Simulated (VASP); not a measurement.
# ZrH4 (Im-3m) in VASP: single point with PBE

Aim: the single point of ZrH4 with PBE.

All numbers are computed with VASP 6.6.1; they aren't measurements. Logs are shortened: lines on timing, memory, paths and dates and some standing lists are left out, and cuts for length are marked.

## (1) The cell of the first run

The structure is cubic, space group Im-3m (No. 229). Conventional cell: a = 4.615 Å, b = 4.615 Å, c = 4.615 Å, α = 90.00°, β = 90.00°, γ = 90.00°. Zr (site symmetry m-3m) has 8 H at 2.00 Å within 2.6 Å. Within 2.6 Å of H (site symmetry -3m) lie 2 Zr at 2.00 Å and 6 H at 2.31 Å.

The cell was generated, and may not be a known phase.

## (2) Single point, PBE

Input file INCAR:

```
SYSTEM = ZrH4
PREC = Accurate ; ENCUT = 500
EDIFF = 1E-6 ; ISMEAR = 0
SIGMA = 0.15 ; LREAL = .False.
LASPH = .True. ; NELM = 120
ALGO = Normal ; ISIF = 2
LWAVE = .False. ; LCHARG = .False.
GGA = PE ; NBANDS = 16
GGA_COMPAT = .False.
```

Input file KPOINTS:

```
Automatic mesh
0
Gamma
  4 4 4
  0 0 0
```

Input file POSCAR:

```
ZrH4
1.0
   -2.3077373861      2.3077373861      2.3077373861
    2.3077373861     -2.3077373861      2.3077373861
    2.3077373861      2.3077373861     -2.3077373861
Zr H
1 4
Direct
    0.0000000000      0.0000000000      0.0000000000
    0.5000000000      0.5000000000      0.5000000000
    0.0000000000      0.0000000000      0.5000000000
    0.0000000000      0.5000000000      0.0000000000
    0.5000000000      0.0000000000      0.0000000000
```

Potentials or basis: VASP PAW PBE potentials, release 64 (Zr_sv, H).

Run with:

```console
$ cat potpaw_PBE.64/Zr_sv/POTCAR potpaw_PBE.64/H/POTCAR > POTCAR
$ mpirun -np 1 vasp_std > vasp.out
```

OUTCAR:

```text
SYSTEM = ZrH4
   PREC = Accurate
   ENCUT = 500
   EDIFF = 1E-6
   ISMEAR = 0
   LREAL = .False.
   LASPH = .True.
   NELM = 120
   ISIF = 2
   GGA = PE

 ion  position               nearest neighbor table
   1  0.000  0.000  0.000-   2 2.00   3 2.00   4 2.00   5 2.00   3 2.00   4 2.00   5 2.00   2 2.00

   2  0.500  0.500  0.500-   1 2.00   1 2.00
   3  0.000  0.000  0.500-   1 2.00   1 2.00
   4  0.000  0.500  0.000-   1 2.00   1 2.00
   5  0.500  0.000  0.000-   1 2.00   1 2.00

  LATTYP: Found a body centered cubic cell.
 ALAT       =     4.6154747722

  Lattice vectors:

 A1 = (  -2.3077373861,   2.3077373861,   2.3077373861)
 A2 = (   2.3077373861,  -2.3077373861,   2.3077373861)
 A3 = (   2.3077373861,   2.3077373861,  -2.3077373861)

Analysis of symmetry for initial positions (statically):
=====================================================================
 Subroutine PRICEL returns:
 Original cell was already a primitive cell.

 Routine SETGRP: Setting up the symmetry group for a
 body centered cubic supercell.

 Subroutine GETGRP returns: Found 48 space group operations
 (whereof 48 operations were pure point group operations)
 out of a pool of 48 trial point group operations.

The static configuration has the point symmetry O_h .

Analysis of symmetry for dynamics (positions and initial velocities):
=====================================================================
 Subroutine PRICEL returns:
 Original cell was already a primitive cell.

 Routine SETGRP: Setting up the symmetry group for a
 body centered cubic supercell.

 Subroutine GETGRP returns: Found 48 space group operations
 (whereof 48 operations were pure point group operations)
 out of a pool of 48 trial point group operations.

The dynamic configuration has the point symmetry O_h .

 Subroutine INISYM returns: Found 48 space group operations
 (whereof 48 operations are pure point group operations),
 and found     1 'primitive' translations

----------------------------------------------------------------------------------------

                                     Primitive cell

  volume of cell :      49.1608

  direct lattice vectors                    reciprocal lattice vectors
    -2.307737386  2.307737386  2.307737386     0.000000000  0.216662434  0.216662434
     2.307737386 -2.307737386  2.307737386     0.216662434  0.000000000  0.216662434
     2.307737386  2.307737386 -2.307737386     0.216662434  0.216662434  0.000000000

  length of vectors
     3.997118403  3.997118403  3.997118403     0.306406953  0.306406953  0.306406953

  position of ions in fractional coordinates (direct lattice)
     0.000000000  0.000000000  0.000000000
     0.500000000  0.500000000  0.500000000
     0.000000000  0.000000000  0.500000000
     0.000000000  0.500000000  0.000000000
     0.500000000  0.000000000  0.000000000

  ion indices of the primitive-cell ions
   primitive index   ion index
                 1           1
                 2           2
                 3           3
                 4           4
                 5           5

----------------------------------------------------------------------------------------

 KPOINTS: Automatic mesh

Automatic generation of k-mesh.
 Grid dimensions read from file:
 generate k-points for:    4    4    4

 Generating k-lattice:

  Cartesian coordinates                     Fractional coordinates (reciprocal lattice)
     0.000000000  0.054165609  0.054165609     0.250000000  0.000000000  0.000000000
     0.054165609  0.000000000  0.054165609     0.000000000  0.250000000  0.000000000
     0.054165609  0.054165609  0.000000000     0.000000000  0.000000000  0.250000000

  Length of vectors
     0.076601738  0.076601738  0.076601738

  Shift w.r.t. Gamma in fractional coordinates (k-lattice)
     0.000000000  0.000000000  0.000000000

 Subroutine IBZKPT returns following result:
 ===========================================

 Found      8 irreducible k-points:

 Following reciprocal coordinates:
            Coordinates               Weight
  0.000000  0.000000  0.000000      1.000000
  0.250000  0.000000  0.000000     12.000000
  0.500000  0.000000  0.000000      6.000000
  0.250000  0.250000  0.000000     24.000000
  0.250000  0.250000  0.250000      2.000000
 -0.250000  0.250000  0.250000      6.000000
  0.500000  0.500000  0.250000     12.000000
  0.500000  0.500000  0.500000      1.000000
   k-points           NKPTS =      8   k-points in BZ     NKDIM =      8   number of bands    NBANDS=     16
   number of dos      NEDOS =    301   number of ions     NIONS =      5
   total plane-waves  NPLWV =  27000
   dimension x,y,z NGX =    30 NGY =   30 NGZ =   30
   dimension x,y,z NGXF=    60 NGYF=   60 NGZF=   60
   ions per type =               1   4
   NGX,Y,Z   is equivalent  to a cutoff of  12.48, 12.48, 12.48 a.u.
   NGXF,Y,Z  is equivalent  to a cutoff of  24.95, 24.95, 24.95 a.u.
 SYSTEM =  ZrH4
   PREC   = accura    normal or accurate (medium, high low for compatibility)
   ISTART =      0    job   : 0-new  1-cont  2-samecut
   ICHARG =      2    charge: 1-file 2-atom 10-const
   ISPIN  =      1    spin polarized calculation?
   LNONCOLLINEAR =      F non collinear calculations
   LSORBIT =      F    spin-orbit coupling
   LASPH  =      T    aspherical Exc in radial PAW
   ENCUT  =  500.0 eV  36.75 Ry    6.06 a.u.   7.29  7.29  7.29*2*pi/ulx,y,z
   NELM   =    120;   NELMIN=  2; NELMDL= -5     # of ELM steps
   EDIFF  = 0.1E-05   stopping-criterion for ELM
   LREAL  =      F    real-space projection
   EDIFFG = 0.1E-04   stopping-criterion for IOM
   NSW    =      0    number of steps for IOM
   IBRION =     -1    ionic relax: 0-MD 1-quasi-New 2-CG
   NFREE  =      0    steps in history (QN), initial steepest desc. (CG)
   ISIF   =      2    stress and relaxation
   ISYM   =      2    0-nonsym 1-usesym 2-fastsym
   POTIM  = 0.5000    time-step for ionic-motion
   TEBEG  =    0.0;   TEEND  =   0.0 temperature during run
   PSTRESS=    0.0 pullay stress
   NELECT =      16.0000    total number of electrons
   NUPDOWN=      -1.0000    fix difference up-down
   EMIN   =  10.00;   EMAX   =-10.00  energy-range for DOS
   EFERMI =   0.00;   METHOD = LEGACY
   ISMEAR =     0;   SIGMA  =   0.15  broadening in eV -4-tet -1-fermi 0-gaus
   EFERMI_NEDOS =   21; number of points for ismear=-14 and -15
   IALGO  =     38    algorithm
   IMIX   =      4    mixing-type and parameters
     AMIX     =   0.40;   BMIX     =  1.00
     AMIX_MAG =   1.60;   BMIX_MAG =  1.00
  volume/ion in A,a.u.               =       9.83        66.35
  Fermi-wavevector in a.u.,A,eV,Ry     =   1.126095  2.128011 17.253417  1.268090
  Thomas-Fermi vector in A             =   2.262775
   LORBIT       =      0    0 simple, 1 ext, 2 COOP (PROOUT), +10 PAW based schemes
   GGA     = PE    functional components
   LHFCALC =     F    Hartree Fock is set to
   AEXX    =    0.0000 exact exchange contribution
   IVDW    =     0    specifies the selected vdW correction
   LEPSILON=     F    determine dielectric tensor
   LRPA    =     F    only Hartree local field effects (RPA)
 non-spin polarized calculation
 Gauss-broadening in eV      SIGMA  =   0.15
  energy-cutoff  :      500.00
  volume of cell :       49.16
 maximum number of plane-waves:      1264
 NGX is ok and might be reduce to    30

 number of electron      15.9999998 magnetization

 Free energy of the ion-electron system (eV)
  ---------------------------------------------------
  ext. energy  EPLUGINS =         0.00000000
  ---------------------------------------------------
  free energy    TOTEN  =       -21.57802133 eV

  energy without entropy =      -21.56292774  energy(sigma->0) =      -21.57047454

 E-fermi :   3.1243     XC(G=0):  -9.0921

 val. band max:        3.0171280909   @ k =   0.5000   0.5000   0.2500
 cond. band min:       3.2783273852   @ k =   0.5000   0.5000   0.2500
 fundamental gap:      0.2611992943
 Fermi energy:         3.1242551986

 k-point     1 :       0.0000    0.0000    0.0000
  band No.  band energies     occupation
      1     -46.5424      2.00000
      2     -24.4551      2.00000
      3     -24.4551      2.00000
      4     -24.4551      2.00000
      5      -4.3111      2.00000
      6      -0.2956      2.00000
      7      -0.2956      2.00000
      8      -0.2956      2.00000
      9       5.0554      0.00000
     10       5.0554      0.00000
     11      11.8044      0.00000
     12      11.8044      0.00000
     13      11.8044      0.00000
     14      12.6751      0.00000
     15      12.6751      0.00000
     16      12.6751      0.00000

 k-point     2 :       0.2500    0.0000    0.0000
  band No.  band energies     occupation
      1     -46.5388      2.00000
      2     -24.5156      2.00000
      3     -24.4802      2.00000
      4     -24.4542      2.00000
      5      -3.4342      2.00000
      6      -0.5614      2.00000
      7      -0.3421      2.00000
      8       0.7285      2.00000
      9       4.5863      0.00000
     10       5.0092      0.00000
     11       8.5433      0.00000
     12       8.6200      0.00000
     13      11.2257      0.00000
     14      12.4199      0.00000
     15      12.5535      0.00000
     16      13.8701      0.00000

 k-point     3 :       0.5000    0.0000    0.0000
  band No.  band energies     occupation
      1     -46.5351      2.00000
      2     -24.5751      2.00000
      3     -24.5050      2.00000
      4     -24.4532      2.00000
      5      -2.1746      2.00000
      6      -0.8015      2.00000
      7      -0.5668      2.00000
      8       2.7775      1.99892
      9       4.3485      0.00000
     10       5.0284      0.00000
     11       5.1706      0.00000
     12       6.0037      0.00000
     13      10.0877      0.00000
     14      11.7818      0.00000
     15      12.4565      0.00000
     16      14.2248      0.00000

 k-point     4 :       0.2500    0.2500    0.0000
  band No.  band energies     occupation
      1     -46.5351      2.00000
      2     -24.5552      2.00000
      3     -24.5098      2.00000
      4     -24.4688      2.00000
      5      -2.0927      2.00000
      6      -0.6703      2.00000
      7      -0.5477      2.00000
      8       1.7954      2.00000
      9       4.3820      0.00000
     10       4.8749      0.00000
     11       5.4924      0.00000
     12       7.6382      0.00000
     13       9.4986      0.00000
     14      12.1839      0.00000
     15      12.2016      0.00000
     16      13.4368      0.00000

 k-point     5 :       0.2500    0.2500    0.2500
  band No.  band energies     occupation
      1     -46.5349      2.00000
      2     -24.5136      2.00000
      3     -24.5136      2.00000
      4     -24.5136      2.00000
      5      -0.8534      2.00000
      6      -0.8534      2.00000
      7      -0.8534      2.00000
      8       0.0763      2.00000
      9       5.0674      0.00000
     10       5.0674      0.00000
     11       7.4560      0.00000
     12       7.4560      0.00000
     13       7.4560      0.00000
     14      12.9018      0.00000
     15      12.9018      0.00000
     16      12.9018      0.00000

 k-point     6 :      -0.2500    0.2500    0.2500
  band No.  band energies     occupation
      1     -46.5353      2.00000
      2     -24.5157      2.00000
      3     -24.5060      2.00000
      4     -24.5060      2.00000
      5      -2.5246      2.00000
      6      -0.1306      2.00000
      7      -0.1306      2.00000
      8       1.1192      2.00000
      9       3.5476      0.00007
     10       4.6500      0.00000
     11       7.8139      0.00000
     12       7.8139      0.00000
     13       9.9820      0.00000
     14      10.0167      0.00000
     15      12.0280      0.00000
     16      14.0095      0.00000

 k-point     7 :       0.5000    0.5000    0.2500
  band No.  band energies     occupation
      1     -46.5319      2.00000
      2     -24.5667      2.00000
      3     -24.5317      2.00000
      4     -24.5061      2.00000
      5      -1.1140      2.00000
      6      -0.1655      2.00000
      7      -0.1174      2.00000
      8       3.0171      1.68751
      9       3.2783      0.14633
     10       3.8521      0.00000
     11       5.0420      0.00000
     12       5.6948      0.00000
     13       9.2565      0.00000
     14      10.2192      0.00000
     15      11.9954      0.00000
     16      12.4116      0.00000

 k-point     8 :       0.5000    0.5000    0.5000
  band No.  band energies     occupation
      1     -46.5287      2.00000
      2     -24.5582      2.00000
      3     -24.5582      2.00000
      4     -24.5582      2.00000
      5       0.5673      2.00000
      6       0.5673      2.00000
      7       0.5673      2.00000
      8       2.4391      2.00000
      9       2.4391      2.00000
     10       4.9190      0.00000
     11       4.9190      0.00000
     12       4.9190      0.00000
     13       5.1573      0.00000
     14       8.0537      0.00000
     15      12.4528      0.00000
     16      12.4528      0.00000

------------------------ aborting loop because EDIFF is reached ----------------------------------------

  FORCE on cell =-STRESS in cart. coord.  units (eV):
  Direction    XX          YY          ZZ          XY          YZ          ZX
  --------------------------------------------------------------------------------------
  -------------------------------------------------------------------------------------
  Total        0.0300032      0.0300032      0.0300032     -0.0000000      0.0000000     -0.0000000
  in kB        0.9778210      0.9778210      0.9778210     -0.0000000      0.0000000     -0.0000000
  external PRESSURE =       0.9778210 kB  Pullay stress =       0.0000000 kB

 VOLUME and BASIS-vectors are now :
 -----------------------------------------------------------------------------
  energy-cutoff  :      500.00
  volume of cell :       49.16
      direct lattice vectors                 reciprocal lattice vectors
    -2.307737386  2.307737386  2.307737386     0.000000000  0.216662434  0.216662434
     2.307737386 -2.307737386  2.307737386     0.216662434  0.000000000  0.216662434
     2.307737386  2.307737386 -2.307737386     0.216662434  0.216662434  0.000000000

 POSITION                                       TOTAL-FORCE (eV/Angst)
 -----------------------------------------------------------------------------------
      0.00000      0.00000      0.00000        -0.000000      0.000000     -0.000000
      1.15387      1.15387      1.15387        -0.000000      0.000000     -0.000000
      1.15387      1.15387     -1.15387         0.000000      0.000000     -0.000000
      1.15387     -1.15387      1.15387        -0.000000      0.000000     -0.000000
     -1.15387      1.15387      1.15387         0.000000     -0.000000      0.000000
 -----------------------------------------------------------------------------------
    total drift:                               -0.000000      0.000000     -0.000000

  FREE ENERGIE OF THE ION-ELECTRON SYSTEM (eV)
  ---------------------------------------------------
  free  energy   TOTEN  =       -21.5780213263 eV

  energy  without entropy=      -21.5629277450  energy(sigma->0) =      -21.57047454
```

Wall time 14 s (1 thread of Intel Xeon (Emerald Rapids), shared host); peak memory 0.16 GiB.

What came out:

```yaml
Free_energy: -21.5780 eV
Pressure: 0.1 GPa
Band_gap_on_the_k_mesh: zero (bands 8 and 9 overlap by 0.58 eV)
```

Caveat: the k points lie up to 0.48 Å⁻¹ apart, too coarse for converged energies and pressures of a metal.

The gap in the log of VASP goes by the Fermi energy; the results here count the filled bands.